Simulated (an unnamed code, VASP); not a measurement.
**Two plane-wave programs on Ti**

```
Ti
1.0
     2.95000    0.00000    0.00000
    -1.47500    2.55477    0.00000
     0.00000    0.00000    4.68000
Ti
2
Direct
  0.66667 0.33333 0.75000
  0.33333 0.66667 0.25000
```

Alike in both runs: functional HSE06; k mesh 7 × 7 × 4; occupations fermi-dirac, width 0.01 eV; no spin polarisation.

|  | VASP | unnamed code |
| --- | --- | --- |
| version | VASP 6.6.1 | unnamed code |
| potentials or method | VASP PAW PBE potentials, release 64 (Ti_sv) | unnamed-code PAW |
| plane-wave cutoff (eV) | 520 | 420 |
| valence electrons in the cell | 24 | 24 |
| task | single point | density of states |

The unnamed code gave:

```
gap on the k mesh at the Fermi level (eV)                     : none
pressure (GPa)                                                : -3.2
traceless stress, the component that is largest in VASP (GPa) : 1.04
```

Question: Which values does VASP return?

Answer: gap on the k mesh at the Fermi level (eV): none; pressure (GPa): -3.7; traceless stress, the component that is largest in VASP (GPa): 1.04.

A gap of «none» marks a metal or a gap that the smearing closes.

Cost of the runs:

|  | VASP | unnamed code |
| --- | --- | --- |
| wall time | not given | 28 s |
| run on | 1 core | 1 thread |
| processor | Intel Xeon Platinum 8259CL (Skylake/Cascade Lake) | Arm Neoverse V2 |
| launch command | `mpirun -np 1 vasp_std > vasp.out` | `dft run input.yaml --threads 1 --pin off --max-ram 2560MiB --backend cpu --events-out ev --progress --plain --runs-dir out` |

Each time is that of a single run on a shared host, so it is rough. A run may also have computed things that aren't shown. The unnamed code was a development build.
